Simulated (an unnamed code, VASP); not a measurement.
Two plane-wave programs on MgSe

```
Mg Se
1.0
     0.05938    2.99862    2.99862
     2.99862    0.05938    2.99862
     2.99862    2.99862    0.05938
Mg Se
1 1
Cartesian
  0.0000 0.0000 0.0000
  1.5142 1.5142 1.5142
```

Alike in both runs: task single point; functional PBE; k mesh 5 × 5 × 5; no spin polarisation.

|  | VASP | unnamed code |
| --- | --- | --- |
| version | VASP 6.6.1 | unnamed code |
| potentials or method | VASP PAW PBE potentials, release 64 (Mg, Se), cutoff 600 eV | plane waves, PAW |
| occupations | gaussian, width 0.01 eV | fixed |
| valence electrons in the cell | 8 | 26 |

```csv
,VASP,unnamed code,unnamed code less VASP
pressure (GPa),1.4,1.5,+0.04
"traceless stress, the component that is largest in VASP (GPa)",-0.85,-0.85,+0.005
```

VASP's potentials hold 8 valence electrons a cell and the unnamed code's 26, so a difference there can come from the potentials and not from the codes.
